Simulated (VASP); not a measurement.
# Se (R-3m) in VASP: further runs

Runs on Se. Level: r2SCAN. Tasks: single point, relaxation of cell and atoms.

Everything below comes from runs of VASP 6.6.1. Logs are shortened: lines on timing, memory, paths and dates and some standing lists are left out, and cuts for length are marked.

### Step 1. The cell of the first run

The structure is trigonal, space group R-3m (No. 166). The conventional cell has a = 3.831 Å, b = 3.831 Å, c = 2.728 Å, α = 90.00°, β = 90.00°, γ = 120.00°. Within 3.2 Å of Se (site symmetry -3m) lie 14 Se at 2.39 to 2.86 Å.

### Step 2. Single point, r2SCAN

POSCAR

```
Se
1.0
    1.9154872822      1.1059070980      0.9093108399
   -1.9154872822      1.1059070980      0.9093108399
    0.0000000000     -2.2118141961      0.9093108399
Se
1
Direct
    0.0000000000      0.0000000000      0.0000000000
```

INCAR.step1

```
  PREC = Accurate
  ENCUT = 550
  ISMEAR = 0
  SIGMA = 0.1
  LREAL = False
  LASPH = True
  NELM = 120
  NBANDS = 9
  GGA = PE
  ALGO = Normal
  EDIFF = 1E-5
  LWAVE = True
  LCHARG = False
  GGA_COMPAT = False
```

INCAR.step2

```
  PREC = Accurate
  ENCUT = 550
  EDIFF = 1E-6
  ISMEAR = 0
  SIGMA = 0.1
  LREAL = False
  LASPH = True
  NELM = 120
  ALGO = Normal
  ISIF = 2
  LWAVE = False
  LCHARG = True
  METAGGA = R2SCAN
  LMIXTAU = True
  LELF = True
  LVHAR = True
  NBANDS = 9
  ISTART = 1
  GGA_COMPAT = False
```

KPOINTS

```
regular mesh
0
Gamma
  9 9 9
```

Potentials or basis: VASP PAW PBE potentials, release 64 (Se).

On the command line:

```
cat potpaw_PBE.64/Se/POTCAR > POTCAR
cp INCAR.step1 INCAR
mpirun -np 1 vasp_std > vasp.out
cp INCAR.step2 INCAR
mpirun -np 1 vasp_std > vasp.out
```

OUTCAR:

```text
PREC = Accurate
   ENCUT = 550
   EDIFF = 1E-6
   ISMEAR = 0
   LREAL = False
   LASPH = True
   NELM = 120
   ISIF = 2
   METAGGA = R2SCAN
   ISTART = 1

 ion  position               nearest neighbor table
   1  0.000  0.000  0.000-

  LATTYP: Found a trigonal (rhomboedric) cell.
 ALAT       =     2.3914364389
 COS(alpha) =    -0.2831305835

  Lattice vectors:

 A1 = (   1.9154872822,   1.1059070980,   0.9093108399)
 A2 = (  -1.9154872822,   1.1059070980,   0.9093108399)
 A3 = (   0.0000000000,  -2.2118141961,   0.9093108399)

Analysis of symmetry for initial positions (statically):
=====================================================================
 Subroutine PRICEL returns:
 Original cell was already a primitive cell.

 Routine SETGRP: Setting up the symmetry group for a
 trigonal (rhombohedral) supercell.

 Subroutine GETGRP returns: Found 12 space group operations
 (whereof 12 operations were pure point group operations)
 out of a pool of 12 trial point group operations.

The static configuration has the point symmetry D_3d.

Analysis of symmetry for dynamics (positions and initial velocities):
=====================================================================
 Subroutine PRICEL returns:
 Original cell was already a primitive cell.

 Routine SETGRP: Setting up the symmetry group for a
 trigonal (rhombohedral) supercell.

 Subroutine GETGRP returns: Found 12 space group operations
 (whereof 12 operations were pure point group operations)
 out of a pool of 12 trial point group operations.

The dynamic configuration has the point symmetry D_3d.

 Subroutine INISYM returns: Found 12 space group operations
 (whereof 12 operations are pure point group operations),
 and found     1 'primitive' translations

----------------------------------------------------------------------------------------

                                     Primitive cell

  volume of cell :      11.5574

  direct lattice vectors                    reciprocal lattice vectors
     1.915487282  1.105907098  0.909310840     0.261030185  0.150705848  0.366577983
    -1.915487282  1.105907098  0.909310840    -0.261030185  0.150705848  0.366577983
     0.000000000 -2.211814196  0.909310840     0.000000000 -0.301411695  0.366577983

  length of vectors
     2.391436439  2.391436439  2.391436439     0.474582372  0.474582372  0.474582372

  position of ions in fractional coordinates (direct lattice)
[... 79 lines left out ...]
   EDIFFG = 0.1E-04   stopping-criterion for IOM
   NSW    =      0    number of steps for IOM
   IBRION =     -1    ionic relax: 0-MD 1-quasi-New 2-CG
   NFREE  =      0    steps in history (QN), initial steepest desc. (CG)
   ISIF   =      2    stress and relaxation
   ISYM   =      2    0-nonsym 1-usesym 2-fastsym
   POTIM  = 0.5000    time-step for ionic-motion
   TEBEG  =    0.0;   TEEND  =   0.0 temperature during run
   PSTRESS=    0.0 pullay stress
   NELECT =       6.0000    total number of electrons
   NUPDOWN=      -1.0000    fix difference up-down
   EMIN   =  10.00;   EMAX   =-10.00  energy-range for DOS
   EFERMI =   0.00;   METHOD = LEGACY
   ISMEAR =     0;   SIGMA  =   0.10  broadening in eV -4-tet -1-fermi 0-gaus
   EFERMI_NEDOS =   21; number of points for ismear=-14 and -15
   IALGO  =     38    algorithm
   IMIX   =      4    mixing-type and parameters
     AMIX     =   0.40;   BMIX     =  1.00
     AMIX_MAG =   1.60;   BMIX_MAG =  1.00
  volume/ion in A,a.u.               =      11.56        77.99
  Fermi-wavevector in a.u.,A,eV,Ry     =   1.315744  2.486396 23.554165  1.731182
  Thomas-Fermi vector in A             =   2.445905
   LORBIT       =      0    0 simple, 1 ext, 2 COOP (PROOUT), +10 PAW based schemes
   METAGGA = R2SCAN    functional components
   LHFCALC =     F    Hartree Fock is set to
   AEXX    =    0.0000 exact exchange contribution
   IVDW    =     0    specifies the selected vdW correction
   LEPSILON=     F    determine dielectric tensor
   LRPA    =     F    only Hartree local field effects (RPA)
 non-spin polarized calculation
 Gauss-broadening in eV      SIGMA  =   0.10
  energy-cutoff  :      550.00
  volume of cell :       11.56
 maximum number of plane-waves:       354
   NGX =  9   NGY =  9   NGZ =  9

 number of electron       5.9999999 magnetization

 Free energy of the ion-electron system (eV)
  ---------------------------------------------------
  ext. energy  EPLUGINS =         0.00000000
  ---------------------------------------------------
  free energy    TOTEN  =       -11.14437436 eV

  energy without entropy =      -11.14266675  energy(sigma->0) =      -11.14352056

 E-fermi :  14.3389     XC(G=0): -14.1305

 val. band max:       14.3238797581   @ k =  -0.1111   0.4444   0.1111
 cond. band min:      14.4235805352   @ k =  -0.2222   0.2222   0.0000
 fundamental gap:      0.0997007771
 Fermi energy:        14.3388887287

 k-point     1 :       0.0000    0.0000    0.0000
  band No.  band energies     occupation
      1      -9.9779      2.00000
      2      19.3777      0.00000
      3      22.1627      0.00000
      4      22.1627      0.00000
      5      26.5412      0.00000
      6      26.5412      0.00000
      7      29.9123      0.00000
      8      34.5139      0.00000
      9      34.5139      0.00000
[... 265 lines left out ...]
 k-point    24 :       0.4444    0.4444    0.0000
  band No.  band energies     occupation
      1      -0.0723      2.00000
      2       1.8093      2.00000
      3       9.6454      2.00000
      4      18.9053      0.00000
      5      22.1619      0.00000
      6      26.0841      0.00000
      7      34.7884      0.00000
      8      34.8077      0.00000
      9      39.9924      0.00000

 [... further k-points ...]

------------------------ aborting loop because EDIFF is reached ----------------------------------------

  FORCE on cell =-STRESS in cart. coord.  units (eV):
  Direction    XX          YY          ZZ          XY          YZ          ZX
  --------------------------------------------------------------------------------------
  -------------------------------------------------------------------------------------
  Total       10.7497095     10.7497095     10.7370072      0.0000000     -0.0000000      0.0000000
  in kB     1490.2041668   1490.2041668   1488.4432764      0.0000000     -0.0000001      0.0000000
  external PRESSURE =    1489.6172034 kB  Pullay stress =       0.0000000 kB

 VOLUME and BASIS-vectors are now :
 -----------------------------------------------------------------------------
  energy-cutoff  :      550.00
  volume of cell :       11.56
      direct lattice vectors                 reciprocal lattice vectors
     1.915487282  1.105907098  0.909310840     0.261030185  0.150705848  0.366577983
    -1.915487282  1.105907098  0.909310840    -0.261030185  0.150705848  0.366577983
     0.000000000 -2.211814196  0.909310840     0.000000000 -0.301411695  0.366577983

 POSITION                                       TOTAL-FORCE (eV/Angst)
 -----------------------------------------------------------------------------------
      0.00000      0.00000      0.00000         0.000000      0.000000      0.000000
 -----------------------------------------------------------------------------------
    total drift:                               -0.000000      0.000000      0.000000

  FREE ENERGIE OF THE ION-ELECTRON SYSTEM (eV)
  ---------------------------------------------------
  free  energy   TOTEN  =       -11.1443743637 eV

  energy  without entropy=      -11.1426667471  energy(sigma->0) =      -11.14352056
```

Wall time 40 s (1 thread of Intel Xeon (Emerald Rapids), shared host); peak memory 0.12 GiB.

What came out:

```
Free energy            : -11.1444 eV
Pressure               : 149.0 GPa
Band gap on the k mesh : zero (bands 3 and 4 overlap by 14.59 eV)
```

Caveat: the cell stands under pressure; the PAW data sets were made with another functional, which shifts forces and pressure a little.

### Step 3. Relaxation of cell and atoms, r2SCAN, target pressure 148 GPa, at which the enthalpy is minimised

POSCAR is that of step 2.

INCAR.step1

```
SYSTEM = Se
ALGO = Normal
EDIFF = 1E-4
ENCUT = 600
GGA = PE
ISMEAR = -1
LASPH = .TRUE.
LCHARG = .FALSE.
LREAL = .FALSE.
LWAVE = .TRUE.
NELM = 100
PREC = Accurate
SIGMA = 0.1
```

INCAR.step2

```
SYSTEM = Se
ALGO = Normal
EDIFF = 1E-6
EDIFFG = -0.002
ENCUT = 600
IBRION = 2
ISIF = 3
ISMEAR = -1
ISTART = 1
LASPH = .TRUE.
LCHARG = .FALSE.
LMIXTAU = .TRUE.
LREAL = .FALSE.
LWAVE = .FALSE.
METAGGA = R2SCAN
NELM = 100
NSW = 80
PREC = Accurate
PSTRESS = 1480.0
SIGMA = 0.1
```

KPOINTS

```
k-points
0
G
  21 21 21
  0 0 0
```

Potentials or basis: VASP PAW PBE potentials, release 64 (Se).

On the command line:

```
cat potpaw_PBE.64/Se/POTCAR > POTCAR
cp INCAR.step1 INCAR
mpirun -np 1 vasp_std > vasp.out
cp INCAR.step2 INCAR
mpirun -np 1 vasp_std > vasp.out
```

Wall time 12 min (1 thread of Intel Xeon 6975P-C (Granite Rapids), shared host); peak memory 0.21 GiB.

Results (log left out):

```yaml
Free_energy: -11.2669 eV
Relaxed_volume: 11.65 Å³/atom
Relaxed_cell: a = 2.390 Å, b = 2.390 Å, c = 2.390 Å, α = 106.03°, β = 106.03°, γ = 106.03°
Space_group_after_relaxing_to_0.1_Å: R-3m (No. 166)
Energy_change_on_relaxing_the_run_minimises_the_enthalpy: -88.0 meV/atom
Ionic_steps: 10
Pressure_after_relaxing: 148.0 GPa
Band_gap_on_the_k_mesh: zero (bands 3 and 4 overlap by 14.91 eV)
```

Step by step:
```
step  energy change (eV)  largest force (eV/Å)  pressure (GPa)  volume (Å³)
   1              0.0000                0.0000          151.57        11.56
   2             -0.3835                0.0000          130.85        11.99
   3             -0.0665                0.0000          147.95        11.63
   4             -0.0652                0.0000          148.01        11.63
   5             -0.0671                0.0000          148.04        11.63
   6             -0.0728                0.0000          148.07        11.64
   7             -0.0832                0.0000          148.24        11.65
   8             -0.1420                0.0000          145.21        11.71
   9             -0.0878                0.0000          148.02        11.65
  10             -0.0880                0.0000          148.01        11.65
```

Final structure:
```
Se
1.0
     1.90868    1.10198    0.92327
    -1.90868    1.10198    0.92327
     0.00000   -2.20395    0.92327
Se
1
Direct
  0.00000 0.00000 0.00000
```

Levels at points of the mesh, in eV from the Fermi level:
```
           k point  band 1  band 2  band 3  band 4  band 5  band 6  band 7
(0.00, 0.00, 0.00)  -24.25    4.70    7.59    7.59   11.82   11.82   15.53
```

Caveat: the cell is relaxed towards a set pressure, so the run minimises the enthalpy, not the energy; the PAW data sets were made with another functional, which shifts forces and pressure a little.

The gap in the log of VASP goes by the Fermi energy; the results here count the filled bands.